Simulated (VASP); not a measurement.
# GaS3 (P1) in VASP: single point with PBE

Aim: the single point of GaS3 with PBE.

Everything below comes from runs of VASP 6.6.1. Logs are shortened: lines on timing, memory, paths and dates and some standing lists are left out, and cuts for length are marked.

**1. The cell of the first run**

The typed cell holds 8 atoms: a = 5.323 Å, b = 5.325 Å, c = 7.461 Å, α = 85.05°, β = 87.31°, γ = 78.00°.

**2. Single point, PBE**

The input, INCAR:

```
SYSTEM = GaS3
ALGO     = Normal         ! electronic algorithm
EDIFF    = 1E-6           ! SCF threshold, eV
ENCUT    = 520            ! plane-wave cutoff, eV
GGA      = PE             ! functional
ISIF     = 2              ! what is computed and relaxed
ISMEAR   = 0              ! smearing method
LASPH    = .TRUE.         ! aspherical terms in the spheres
LCHARG   = .FALSE.        ! write CHGCAR
LREAL    = .FALSE.        ! projectors in reciprocal space
LWAVE    = .FALSE.        ! write WAVECAR
NBANDS   = 41             ! bands
NELM     = 60             ! most SCF steps
PREC     = Accurate       ! precision mode
SIGMA    = 0.1            ! smearing width, eV
```

The input, KPOINTS:

```
k-points
0
G
  4 4 4
  0 0 0
```

The input, POSCAR:

```
GaS3
1.0
    5.3228751527      0.0000000000      0.0000000000
    1.1069772461      5.2091116830      0.0000000000
    0.3505715829      0.5834166568      7.4295255704
Ga S
2 6
Direct
    0.6766541889      0.8626043796      0.0687791493
    0.2870341825      0.4546678542      0.0499523107
    0.1997664339      0.5043943880      0.7541496957
    0.6899246730      0.4373760801      0.1472306913
    0.6882506518      0.9896133682      0.7726033915
    0.0863513370      0.9013420512      0.7361502871
    0.0630292400      0.7914974028      0.2316085272
    0.3089892928      0.0585044759      0.2395259471
```

Potentials or basis: VASP PAW PBE potentials, release 64 (Ga_d, S).

Launch:

```
cat potpaw_PBE.64/Ga_d/POTCAR potpaw_PBE.64/S/POTCAR > POTCAR
mpirun -np 1 vasp_std > vasp.out
```

OUTCAR:

```text
SYSTEM = GaS3
   EDIFF = 1E-6
   ENCUT = 520
   GGA = PE
   ISIF = 2
   ISMEAR = 0
   LASPH = .TRUE.
   LREAL = .FALSE.
   NELM = 60
   PREC = Accurate

 ion  position               nearest neighbor table
   1  0.677  0.863  0.069-   5 2.26   4 2.28   7 2.38   8 2.38
   2  0.287  0.455  0.050-   3 2.26   4 2.28   7 2.42   8 2.42
   3  0.200  0.504  0.754-   6 2.07   2 2.26
   4  0.690  0.437  0.147-   1 2.28   2 2.28
   5  0.688  0.990  0.773-   6 2.08   1 2.26
   6  0.086  0.901  0.736-   3 2.07   5 2.08
   7  0.063  0.791  0.232-   8 2.13   1 2.38   2 2.42
   8  0.309  0.059  0.240-   7 2.13   1 2.38   2 2.42

  LATTYP: Found a triclinic cell.
 ALAT       =     5.3228751527
 B/A-ratio  =     1.2589795335
 C/A-ratio  =     2.0019451977
 COS(alpha) =     0.0214794817
 COS(beta)  =     0.5704974929
 COS(gamma) =     0.6291078948

  Lattice vectors:

 A1 = (   5.3228751527,   0.0000000000,   0.0000000000)
 A2 = (   4.2158979066,  -5.2091116830,   0.0000000000)
 A3 = (   6.0792808159,   4.6256950262,  -7.4295255704)

Analysis of symmetry for initial positions (statically):
=====================================================================
 Subroutine PRICEL returns:
 Original cell was already a primitive cell.

 Routine SETGRP: Setting up the symmetry group for a
 triclinic supercell.

 Subroutine GETGRP returns: Found  1 space group operations
 (whereof  1 operations were pure point group operations)
 out of a pool of  2 trial point group operations.

The static configuration has the point symmetry C_1 .

Analysis of symmetry for dynamics (positions and initial velocities):
=====================================================================
 Subroutine PRICEL returns:
 Original cell was already a primitive cell.

 Routine SETGRP: Setting up the symmetry group for a
 triclinic supercell.

 Subroutine GETGRP returns: Found  1 space group operations
 (whereof  1 operations were pure point group operations)
 out of a pool of  2 trial point group operations.

The dynamic configuration has the point symmetry C_1 .

 Subroutine INISYM returns: Found  1 space group operations
 (whereof  1 operations are pure point group operations),
 and found     1 'primitive' translations

----------------------------------------------------------------------------------------

                                     Primitive cell

  volume of cell :     206.0018

  direct lattice vectors                    reciprocal lattice vectors
     5.322875153  0.000000000  0.000000000     0.187868393 -0.039923513 -0.005729744
     1.106977246  5.209111683  0.000000000     0.000000000  0.191971311 -0.015074887
     0.350571583  0.583416657  7.429525570     0.000000000  0.000000000  0.134598097

  length of vectors
     5.322875153  5.325433611  7.460638420     0.192149030  0.192562293  0.134598097

  position of ions in fractional coordinates (direct lattice)
     0.676654189  0.862604380  0.068779149
     0.287034183  0.454667854  0.049952311
     0.199766434  0.504394388  0.754149696
     0.689924673  0.437376080  0.147230691
     0.688250652  0.989613368  0.772603391
     0.086351337  0.901342051  0.736150287
     0.063029240  0.791497403  0.231608527
     0.308989293  0.058504476  0.239525947

  ion indices of the primitive-cell ions
   primitive index   ion index
                 1           1
                 2           2
                 3           3
                 4           4
                 5           5
                 6           6
                 7           7
                 8           8

----------------------------------------------------------------------------------------

 KPOINTS: k-points

Automatic generation of k-mesh.
 Grid dimensions read from file:
 generate k-points for:    4    4    4

 Generating k-lattice:

  Cartesian coordinates                     Fractional coordinates (reciprocal lattice)
     0.046967098 -0.009980878 -0.001432436     0.250000000  0.000000000  0.000000000
     0.000000000  0.047992828 -0.003768722     0.000000000  0.250000000 -0.000000000
     0.000000000  0.000000000  0.033649524     0.000000000  0.000000000  0.250000000

  Length of vectors
     0.048037258  0.048140573  0.033649524

  Shift w.r.t. Gamma in fractional coordinates (k-lattice)
     0.000000000  0.000000000  0.000000000

 Subroutine IBZKPT returns following result:
 ===========================================

 Found     36 irreducible k-points:

 Following reciprocal coordinates:
            Coordinates               Weight
  0.000000  0.000000  0.000000      1.000000
  0.250000  0.000000  0.000000      2.000000
  0.500000  0.000000  0.000000      1.000000
  0.000000  0.250000 -0.000000      2.000000
  0.250000  0.250000  0.000000      2.000000
  0.500000  0.250000 -0.000000      2.000000
[... 16 lines left out ...]
  0.000000 -0.250000  0.250000      2.000000
  0.250000 -0.250000  0.250000      2.000000
 [... further k-points ...]
   k-points           NKPTS =     36   k-points in BZ     NKDIM =     36   number of bands    NBANDS=     41
   number of dos      NEDOS =    301   number of ions     NIONS =      8
   total plane-waves  NPLWV =  89600
   dimension x,y,z NGX =    40 NGY =   40 NGZ =   56
   dimension x,y,z NGXF=    80 NGYF=   80 NGZF=  112
   ions per type =               2   6
   NGX,Y,Z   is equivalent  to a cutoff of  12.49, 12.49, 12.48 a.u.
   NGXF,Y,Z  is equivalent  to a cutoff of  24.99, 24.97, 24.96 a.u.
 SYSTEM =  GaS3
   PREC   = accura    normal or accurate (medium, high low for compatibility)
   ISTART =      0    job   : 0-new  1-cont  2-samecut
   ICHARG =      2    charge: 1-file 2-atom 10-const
   ISPIN  =      1    spin polarized calculation?
   LNONCOLLINEAR =      F non collinear calculations
   LSORBIT =      F    spin-orbit coupling
   LASPH  =      T    aspherical Exc in radial PAW
   ENCUT  =  520.0 eV  38.22 Ry    6.18 a.u.   9.90  9.90 13.87*2*pi/ulx,y,z
   NELM   =     60;   NELMIN=  2; NELMDL= -5     # of ELM steps
   EDIFF  = 0.1E-05   stopping-criterion for ELM
   LREAL  =      F    real-space projection
   EDIFFG = 0.1E-04   stopping-criterion for IOM
   NSW    =      0    number of steps for IOM
   IBRION =     -1    ionic relax: 0-MD 1-quasi-New 2-CG
   NFREE  =      0    steps in history (QN), initial steepest desc. (CG)
   ISIF   =      2    stress and relaxation
   ISYM   =      2    0-nonsym 1-usesym 2-fastsym
   POTIM  = 0.5000    time-step for ionic-motion
   TEBEG  =    0.0;   TEEND  =   0.0 temperature during run
   PSTRESS=    0.0 pullay stress
   NELECT =      62.0000    total number of electrons
   NUPDOWN=      -1.0000    fix difference up-down
   EMIN   =  10.00;   EMAX   =-10.00  energy-range for DOS
   EFERMI =   0.00;   METHOD = LEGACY
   ISMEAR =     0;   SIGMA  =   0.10  broadening in eV -4-tet -1-fermi 0-gaus
   EFERMI_NEDOS =   21; number of points for ismear=-14 and -15
   IALGO  =     38    algorithm
   IMIX   =      4    mixing-type and parameters
     AMIX     =   0.40;   BMIX     =  1.00
     AMIX_MAG =   1.60;   BMIX_MAG =  1.00
  volume/ion in A,a.u.               =      25.75       173.77
  Fermi-wavevector in a.u.,A,eV,Ry     =   1.097105  2.073229 16.376522  1.203640
  Thomas-Fermi vector in A             =   2.233460
   LORBIT       =      0    0 simple, 1 ext, 2 COOP (PROOUT), +10 PAW based schemes
   GGA     = PE    functional components
   LHFCALC =     F    Hartree Fock is set to
   AEXX    =    0.0000 exact exchange contribution
   IVDW    =     0    specifies the selected vdW correction
   LEPSILON=     F    determine dielectric tensor
   LRPA    =     F    only Hartree local field effects (RPA)
 non-spin polarized calculation
 Gauss-broadening in eV      SIGMA  =   0.10
  energy-cutoff  :      520.00
  volume of cell :      206.00
 maximum number of plane-waves:      5592
   NGX = 19   NGY = 19   NGZ = 27

 number of electron      61.9999995 magnetization

 Free energy of the ion-electron system (eV)
  ---------------------------------------------------
  ext. energy  EPLUGINS =         0.00000000
  ---------------------------------------------------
  free energy    TOTEN  =       -32.57631095 eV

  energy without entropy =      -32.57631095  energy(sigma->0) =      -32.57631095

 E-fermi :   2.4234     XC(G=0):  -8.2763

 val. band max:        1.9404907969   @ k =   0.5000   0.5000   0.0000
 cond. band min:       3.2540478196   @ k =   0.0000   0.5000  -0.0000
 fundamental gap:      1.3135570227
 Fermi energy:         2.4233853711

 k-point     1 :       0.0000    0.0000    0.0000
  band No.  band energies     occupation
      1     -13.5135      2.00000
      2     -13.2886      2.00000
      3     -12.8707      2.00000
      4     -12.8477      2.00000
      5     -12.7840      2.00000
      6     -12.7311      2.00000
[... 33 lines left out ...]
     40       7.9854      0.00000
     41       8.3655      0.00000

 k-point     2 :       0.2500    0.0000    0.0000
  band No.  band energies     occupation
      1     -13.4470      2.00000
      2     -13.2849      2.00000
      3     -12.8858      2.00000
      4     -12.8219      2.00000
      5     -12.7895      2.00000
      6     -12.7144      2.00000
[... 33 lines left out ...]
     40       8.0795      0.00000
     41       8.3485      0.00000

 k-point     3 :       0.5000    0.0000    0.0000
  band No.  band energies     occupation
      1     -13.3729      2.00000
      2     -13.2866      2.00000
      3     -12.8899      2.00000
      4     -12.8219      2.00000
      5     -12.7875      2.00000
      6     -12.7123      2.00000
[... 875 lines left out ...]
      2     -13.3145      2.00000
      3     -12.8804      2.00000
      4     -12.8091      2.00000
      5     -12.7887      2.00000
      6     -12.7112      2.00000
[... 33 lines left out ...]
     40       7.8686      0.00000
     41       8.4982      0.00000

 k-point    24 :       0.2500   -0.2500    0.2500
  band No.  band energies     occupation
      1     -13.3658      2.00000
      2     -13.3127      2.00000
      3     -12.8607      2.00000
      4     -12.8230      2.00000
      5     -12.8013      2.00000
      6     -12.7071      2.00000
[... 33 lines left out ...]
     40       7.9685      0.00000
     41       8.2956      0.00000

 [... further k-points ...]

------------------------ aborting loop because EDIFF is reached ----------------------------------------

  FORCE on cell =-STRESS in cart. coord.  units (eV):
  Direction    XX          YY          ZZ          XY          YZ          ZX
  --------------------------------------------------------------------------------------
  -------------------------------------------------------------------------------------
  Total        0.8576983      1.4358375      0.1632800     -1.4266046      0.1003579     -0.0792226
  in kB        6.6707414     11.1672143      1.2699087    -11.0954053      0.7805327     -0.6161528
  external PRESSURE =       6.3692881 kB  Pullay stress =       0.0000000 kB

 VOLUME and BASIS-vectors are now :
 -----------------------------------------------------------------------------
  energy-cutoff  :      520.00
  volume of cell :      206.00
      direct lattice vectors                 reciprocal lattice vectors
     5.322875153  0.000000000  0.000000000     0.187868393 -0.039923513 -0.005729744
     1.106977246  5.209111683  0.000000000     0.000000000  0.191971311 -0.015074887
     0.350571583  0.583416657  7.429525570     0.000000000  0.000000000  0.134598097

 POSITION                                       TOTAL-FORCE (eV/Angst)
 -----------------------------------------------------------------------------------
      4.58074      4.53353      0.51100        -0.025997     -0.028210     -0.077171
      2.04867      2.39756      0.37112         0.037708      0.012306     -0.024903
      1.88607      3.06743      5.60297         0.002162      0.163913      0.026535
      4.20816      2.36424      1.09385        -0.008489     -0.040893      0.011110
      5.02980      5.60576      5.74008         0.186125     -0.038105      0.016922
      1.71548      5.12467      5.46925        -0.169350     -0.120669      0.025533
      1.29286      4.25812      1.72074         0.043928      0.084862      0.001687
      1.79345      0.44450      1.77956        -0.066087     -0.033204      0.020288
 -----------------------------------------------------------------------------------
    total drift:                                0.000577      0.000105     -0.000427

  FREE ENERGIE OF THE ION-ELECTRON SYSTEM (eV)
  ---------------------------------------------------
  free  energy   TOTEN  =       -32.5763109543 eV

  energy  without entropy=      -32.5763109543  energy(sigma->0) =      -32.57631095
```

Run time: 3 min. Hardware: 1 thread of Intel Xeon 6975P-C (Granite Rapids), shared host; peak memory 0.42 GiB.

What came out:

| Item | Value |
| --- | --- |
| Free energy | -32.5763 eV |
| Pressure | 0.6 GPa |
| Largest force | 0.210 eV/Å |
| Band gap on the k mesh | 1.31 eV (least direct gap 1.50 eV) |

Forces on the atoms (eV/Å):
```
Ga  -0.026 -0.028 -0.077
Ga   0.038  0.012 -0.025
S    0.002  0.164  0.027
S   -0.008 -0.041  0.011
S    0.186 -0.038  0.017
S   -0.169 -0.121  0.026
S    0.044  0.085  0.002
S   -0.066 -0.033  0.020
```

A k mesh can miss the band edges.
